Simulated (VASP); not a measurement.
# C in VASP: single point with PBEsol+D3(BJ)

Aim: the single point of C with PBEsol+D3(BJ).

All numbers are computed with VASP 6.6.1; they aren't measurements. Logs are shortened: lines on timing, memory, paths and dates and some standing lists are left out, and cuts for length are marked.

**1. The cell of the first run**

The cell holds a sheet with vacuum, 2 atoms: a = 2.458 Å, b = 2.458 Å, c = 23.800 Å, α = 90.00°, β = 90.00°, γ = 120.00°.

**2. Single point, PBEsol+D3(BJ)**

Contents of INCAR:

```
PREC = Accurate ; ENCUT = 520
EDIFF = 1E-6 ; ISMEAR = 0
SIGMA = 0.03 ; LREAL = F
LASPH = T ; NELM = 120
ALGO = Normal ; ISIF = 2
LWAVE = F ; LCHARG = T
LDIPOL = T ; IDIPOL = 3
DIPOL = 0.5 0.5 0.294 ; GGA = PS
IVDW = 12 ; LELF = T
LVHAR = T ; LVACPOTAV = T
NBANDS = 11 ; GGA_COMPAT = F
NELMDL = -8
```

Contents of KPOINTS:

```
Automatic mesh
0
Gamma
  18 18 1
```

Contents of POSCAR:

```
C
1.0
    2.4583702683      0.0000000000      0.0000000000
   -1.2291851342      2.1290111043      0.0000000000
    0.0000000000      0.0000000000     23.8000000000
C
2
Direct
    0.3333333333      0.6666666667      0.2941176471
    0.6666666667      0.3333333333      0.2941176471
```

Potentials or basis: VASP PAW PBE potentials, release 64 (C).

On the command line:

```bash
$ cat potpaw_PBE.64/C/POTCAR > POTCAR
$ mpirun -np 1 vasp_std > vasp.out
```

OUTCAR:

```text
PREC = Accurate
   ENCUT = 520
   EDIFF = 1E-6
   ISMEAR = 0
   LREAL = F
   LASPH = T
   NELM = 120
   ISIF = 2
   GGA = PS
   IVDW = 12
   NELMDL = -8
 IVDW          = 12

 ion  position               nearest neighbor table
   1  0.333  0.667  0.294-   2 1.42   2 1.42   2 1.42
   2  0.667  0.333  0.294-   1 1.42   1 1.42   1 1.42

  LATTYP: Found a hexagonal cell.
 ALAT       =     2.4583702683
 C/A-ratio  =     9.6812104779

  Lattice vectors:

 A1 = (   2.4583702683,   0.0000000000,   0.0000000000)
 A2 = (  -1.2291851342,   2.1290111043,   0.0000000000)
 A3 = (   0.0000000000,   0.0000000000,  23.8000000000)

Analysis of symmetry for initial positions (statically):
=====================================================================
 Subroutine PRICEL returns:
 Original cell was already a primitive cell.

 Routine SETGRP: Setting up the symmetry group for a
 hexagonal supercell.

 Subroutine GETGRP returns: Found 24 space group operations
 (whereof 12 operations were pure point group operations)
 out of a pool of 24 trial point group operations.

The static configuration has the point symmetry C_6v.
 The point group associated with its full space group is D_6h.

Analysis of symmetry for dynamics (positions and initial velocities):
=====================================================================
 Subroutine PRICEL returns:
 Original cell was already a primitive cell.

 Routine SETGRP: Setting up the symmetry group for a
 hexagonal supercell.

 Subroutine GETGRP returns: Found 24 space group operations
 (whereof 12 operations were pure point group operations)
 out of a pool of 24 trial point group operations.

The dynamic configuration has the point symmetry C_6v.
 The point group associated with its full space group is D_6h.

 Subroutine INISYM returns: Found 24 space group operations
 (whereof 12 operations are pure point group operations),
 and found     1 'primitive' translations

----------------------------------------------------------------------------------------

                                     Primitive cell

  volume of cell :     124.5668

  direct lattice vectors                    reciprocal lattice vectors
     2.458370268  0.000000000  0.000000000     0.406773549  0.234850818  0.000000000
    -1.229185134  2.129011104  0.000000000     0.000000000  0.469701637  0.000000000
     0.000000000  0.000000000 23.800000000     0.000000000  0.000000000  0.042016807

  length of vectors
     2.458370268  2.458370268 23.800000000     0.469701637  0.469701637  0.042016807

  position of ions in fractional coordinates (direct lattice)
     0.333333333  0.666666667  0.294117647
     0.666666667  0.333333333  0.294117647

  ion indices of the primitive-cell ions
   primitive index   ion index
                 1           1
                 2           2

----------------------------------------------------------------------------------------

 KPOINTS: Automatic mesh

Automatic generation of k-mesh.
 Grid dimensions read from file:
 generate k-points for:   18   18    1

 Generating k-lattice:

  Cartesian coordinates                     Fractional coordinates (reciprocal lattice)
     0.022598531  0.013047268  0.000000000     0.055555556 -0.000000000  0.000000000
     0.000000000  0.026094535  0.000000000     0.000000000  0.055555556  0.000000000
     0.000000000  0.000000000  0.042016807     0.000000000  0.000000000  1.000000000

  Length of vectors
     0.026094535  0.026094535  0.042016807

  Shift w.r.t. Gamma in fractional coordinates (k-lattice)
     0.000000000  0.000000000  0.000000000

 Subroutine IBZKPT returns following result:
 ===========================================

 Found     37 irreducible k-points:

 Following reciprocal coordinates:
            Coordinates               Weight
  0.000000  0.000000  0.000000      1.000000
  0.055556 -0.000000  0.000000      6.000000
  0.111111 -0.000000  0.000000      6.000000
  0.166667 -0.000000  0.000000      6.000000
  0.222222 -0.000000  0.000000      6.000000
  0.277778  0.000000  0.000000      6.000000
[... 16 lines left out ...]
  0.333333  0.111111  0.000000     12.000000
  0.388889  0.111111  0.000000     12.000000
 [... further k-points ...]
   k-points           NKPTS =     37   k-points in BZ     NKDIM =     37   number of bands    NBANDS=     11
   number of dos      NEDOS =    301   number of ions     NIONS =      2
   total plane-waves  NPLWV =  58320
   dimension x,y,z NGX =    18 NGY =   18 NGZ =  180
   dimension x,y,z NGXF=    36 NGYF=   36 NGZF=  360
   ions per type =               2
   NGX,Y,Z   is equivalent  to a cutoff of  12.17, 12.17, 12.57 a.u.
   NGXF,Y,Z  is equivalent  to a cutoff of  24.34, 24.34, 25.15 a.u.
 SYSTEM =  unknown system
   PREC   = accura    normal or accurate (medium, high low for compatibility)
   ISTART =      0    job   : 0-new  1-cont  2-samecut
   ICHARG =      2    charge: 1-file 2-atom 10-const
   ISPIN  =      1    spin polarized calculation?
   LNONCOLLINEAR =      F non collinear calculations
   LSORBIT =      F    spin-orbit coupling
   LASPH  =      T    aspherical Exc in radial PAW
   ENCUT  =  520.0 eV  38.22 Ry    6.18 a.u.   4.57  4.57 44.25*2*pi/ulx,y,z
   NELM   =    120;   NELMIN=  2; NELMDL= -8     # of ELM steps
   EDIFF  = 0.1E-05   stopping-criterion for ELM
   LREAL  =      F    real-space projection
   EDIFFG = 0.1E-04   stopping-criterion for IOM
   NSW    =      0    number of steps for IOM
   IBRION =     -1    ionic relax: 0-MD 1-quasi-New 2-CG
   NFREE  =      0    steps in history (QN), initial steepest desc. (CG)
   ISIF   =      2    stress and relaxation
   ISYM   =      2    0-nonsym 1-usesym 2-fastsym
   POTIM  = 0.5000    time-step for ionic-motion
   TEBEG  =    0.0;   TEEND  =   0.0 temperature during run
   PSTRESS=    0.0 pullay stress
   NELECT =       8.0000    total number of electrons
   NUPDOWN=      -1.0000    fix difference up-down
   EMIN   =  10.00;   EMAX   =-10.00  energy-range for DOS
   EFERMI =   0.00;   METHOD = LEGACY
   ISMEAR =     0;   SIGMA  =   0.03  broadening in eV -4-tet -1-fermi 0-gaus
   EFERMI_NEDOS =   21; number of points for ismear=-14 and -15
   IALGO  =     38    algorithm
   IMIX   =      4    mixing-type and parameters
     AMIX     =   0.40;   BMIX     =  1.00
     AMIX_MAG =   1.60;   BMIX_MAG =  1.00
  volume/ion in A,a.u.               =      62.28       420.31
  Fermi-wavevector in a.u.,A,eV,Ry     =   0.655598  1.238900  5.847898  0.429808
  Thomas-Fermi vector in A             =   1.726524
   LORBIT       =      0    0 simple, 1 ext, 2 COOP (PROOUT), +10 PAW based schemes
   GGA     = PS    functional components
   LHFCALC =     F    Hartree Fock is set to
   AEXX    =    0.0000 exact exchange contribution
   IVDW    =    12    specifies the selected vdW correction
   LEPSILON=     F    determine dielectric tensor
   LRPA    =     F    only Hartree local field effects (RPA)
 non-spin polarized calculation
 Gauss-broadening in eV      SIGMA  =   0.03
  energy-cutoff  :      520.00
  volume of cell :      124.57
 maximum number of plane-waves:      3406
   NGX =  9   NGY =  9   NGZ = 89

 dipolmoment           0.000000      0.000000     -0.000000 electrons x Angstroem

 number of electron       7.9999997 magnetization

 dipolmoment           0.000000      0.000000      0.000002 electrons x Angstroem

 Free energy of the ion-electron system (eV)
  ---------------------------------------------------
  ext. energy  EPLUGINS =         0.00000000
  ---------------------------------------------------
  free energy    TOTEN  =       -19.28205848 eV

  energy without entropy =      -19.28184952  energy(sigma->0) =      -19.28195400

 E-fermi :  -3.0332     XC(G=0):  -1.8289

 val. band max:       -3.0331897626   @ k =   0.3333   0.3333   0.0000
 cond. band min:      -3.0331897573   @ k =   0.3333   0.3333   0.0000
 fundamental gap:      0.0000000053
 Fermi energy:        -3.0331897601

 k-point     1 :       0.0000    0.0000    0.0000
  band No.  band energies     occupation
      1     -22.5919      2.00000
      2     -10.7446      2.00000
      3      -6.0359      2.00000
      4      -6.0359      2.00000
      5       0.3420      0.00000
      6       1.1173      0.00000
      7       1.3454      0.00000
      8       1.9501      0.00000
      9       2.2832      0.00000
     10       3.4049      0.00000
     11       3.8363      0.00000

 k-point     2 :       0.0556   -0.0000    0.0000
  band No.  band energies     occupation
      1     -22.5186      2.00000
      2     -10.6566      2.00000
      3      -6.3345      2.00000
      4      -6.1952      2.00000
      5       0.4414      0.00000
      6       1.2185      0.00000
      7       1.4476      0.00000
      8       2.0516      0.00000
      9       2.3846      0.00000
     10       3.5058      0.00000
     11       3.9364      0.00000

 k-point     3 :       0.1111   -0.0000    0.0000
  band No.  band energies     occupation
      1     -22.2987      2.00000
      2     -10.3935      2.00000
      3      -7.1551      2.00000
      4      -6.6178      2.00000
      5       0.7396      0.00000
      6       1.5217      0.00000
      7       1.7544      0.00000
      8       2.3563      0.00000
      9       2.6889      0.00000
     10       3.8083      0.00000
     11       4.2367      0.00000

 k-point     4 :       0.1667   -0.0000    0.0000
  band No.  band energies     occupation
      1     -21.9335      2.00000
      2      -9.9583      2.00000
      3      -8.3345      2.00000
      4      -7.1856      2.00000
      5       1.2364      0.00000
      6       2.0262      0.00000
      7       2.2656      0.00000
      8       2.8634      0.00000
      9       3.1959      0.00000
     10       4.3111      0.00000
     11       4.7319      0.00000

 k-point     5 :       0.2222   -0.0000    0.0000
  band No.  band energies     occupation
      1     -21.4247      2.00000
      2      -9.7159      2.00000
      3      -9.3575      2.00000
      4      -7.7881      2.00000
      5       1.9310      0.00000
      6       2.7286      0.00000
      7       2.9812      0.00000
      8       3.5701      0.00000
      9       3.9045      0.00000
     10       4.9376      0.00000
     11       5.1275      0.00000
[... 211 lines left out ...]
 k-point    21 :       0.2222    0.1111    0.0000
  band No.  band energies     occupation
      1     -20.5608      2.00000
      2     -11.1734      2.00000
      3      -9.1805      2.00000
      4      -8.3510      2.00000
      5       3.1214      0.00000
      6       3.1854      0.00000
      7       3.9478      0.00000
      8       4.2082      0.00000
      9       4.7894      0.00000
     10       5.1216      0.00000
     11       6.1117      0.00000

 k-point    22 :       0.2778    0.1111    0.0000
  band No.  band energies     occupation
      1     -19.7790      2.00000
      2     -12.5684      2.00000
      3      -9.6936      2.00000
      4      -7.4686      2.00000
      5       1.7276      0.00000
      6       4.2047      0.00000
      7       5.0391      0.00000
      8       5.3320      0.00000
      9       5.8979      0.00000
     10       5.9414      0.00000
     11       6.2611      0.00000

 k-point    23 :       0.3333    0.1111    0.0000
  band No.  band energies     occupation
      1     -18.8718      2.00000
      2     -13.9536      2.00000
      3     -10.0657      2.00000
      4      -6.5035      2.00000
      5       0.3035      0.00000
      6       5.4515      0.00000
      7       5.8265      0.00000
      8       6.3206      0.00000
      9       6.6630      0.00000
     10       7.2007      0.00000
     11       7.5619      0.00000

 k-point    24 :       0.3889    0.1111    0.0000
  band No.  band energies     occupation
      1     -17.8668      2.00000
      2     -15.2595      2.00000
      3     -10.2913      2.00000
      4      -5.5926      2.00000
      5      -0.9011      0.00000
      6       5.6755      0.00000
      7       6.9510      0.00000
      8       7.7545      0.00000
      9       8.1950      0.00000
     10       8.6789      0.00000
     11       9.0736      0.00000

 [... further k-points ...]

------------------------ aborting loop because EDIFF is reached ----------------------------------------

 Edisp (eV)   -0.09822

 E8    (eV) :    -0.0506

  FORCE on cell =-STRESS in cart. coord.  units (eV):
  Direction    XX          YY          ZZ          XY          YZ          ZX
  --------------------------------------------------------------------------------------
  -------------------------------------------------------------------------------------
  Total       0.12286     0.12286    -0.01065    -0.00000     0.00000     0.00000
  in kB       1.58019     1.58019    -0.13698    -0.00000     0.00000     0.00000
  external pressure =        1.01 kB  Pullay stress =        0.00 kB

 VOLUME and BASIS-vectors are now :
 -----------------------------------------------------------------------------
  energy-cutoff  :      520.00
  volume of cell :      124.57
      direct lattice vectors                 reciprocal lattice vectors
     2.458370268  0.000000000  0.000000000     0.406773549  0.234850818  0.000000000
    -1.229185134  2.129011104  0.000000000     0.000000000  0.469701637  0.000000000
     0.000000000  0.000000000 23.800000000     0.000000000  0.000000000  0.042016807

 POSITION                                       TOTAL-FORCE (eV/Angst)
 -----------------------------------------------------------------------------------
     -0.00000      1.41934      7.00000        -0.000000      0.000000      0.000000
      1.22919      0.70967      7.00000         0.000000     -0.000000     -0.000000
 -----------------------------------------------------------------------------------
    total drift:                                0.000000      0.000000      0.000019

  FREE ENERGIE OF THE ION-ELECTRON SYSTEM (eV)
  ---------------------------------------------------
  free  energy   TOTEN  =       -19.3802775616 eV

  energy  without entropy=      -19.3800686025  energy(sigma->0) =      -19.38017308

 vacuum level on the upper side and lower side of the slab         1.271         1.271
```

Wall time 64 s (1 thread of Intel Xeon 8481C, shared host); peak memory 0.24 GiB.

Results:

```
Free energy                : -19.3803 eV
Band gap on the k mesh     : zero (filled and empty bands touch)
Dispersion energy per atom : -0.049 eV
```

Caveat: the PAW data sets were made with another functional, which shifts forces and pressure a little.
